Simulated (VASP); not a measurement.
Set up this calculation in VASP 6.6.1, as the native input.

* Task: single point
* Functional: PBEsol
* Potentials or basis: VASP PAW PBE potentials, release 64 (Y_sv)
* Cutoff: 520 eV
* k mesh: 16 × 16 × 8
* Occupations: fermi-dirac, width 0.1 eV
* Spin: no spin polarisation
* Dipole correction: no
* Further INCAR settings: ALGO = Normal; EDIFF = 1e-06; NBANDS = 18

The structure of Y lies in POSCAR:

```
Y
1.0
    3.5402596708      0.0000000000      0.0000000000
   -1.7701298354      3.0659548109      0.0000000000
    0.0000000000      0.0000000000      5.5311112757
Y
2
Direct
    0.3333333333      0.6666666667      0.2500000000
    0.6666666667      0.3333333333      0.7500000000
```

These files were run (other wordings do the same):

INCAR

```
SYSTEM = Y
  PREC = Accurate
  ENCUT = 520
  EDIFF = 1E-6
  ISMEAR = -1
  SIGMA = 0.1
  LREAL = .False.
  LASPH = .True.
  NELM = 80
  ALGO = Normal
  ISIF = 2
  LWAVE = .False.
  LCHARG = .False.
  GGA = PS
  NBANDS = 18
```

KPOINTS

```
Automatic mesh
0
Gamma
  16 16 8
  0 0 0
```

Potentials or basis: VASP PAW PBE potentials, release 64 (Y_sv).

Command:

```console
$ cat potpaw_PBE.64/Y_sv/POTCAR > POTCAR
$ mpirun -np 1 vasp_std > vasp.out
```

Results of the run:

The pressure is 1.8 GPa. The band gap on the k mesh is zero (bands 11 and 12 overlap by 1.68 eV).

Caveat: the PAW data sets were made with another functional, which shifts forces and pressure a little.

It took 60 s on 1 thread of Intel(R) Xeon(R) 6975P-C (Granite Rapids), on a shared host, peak memory 0.29 GiB.
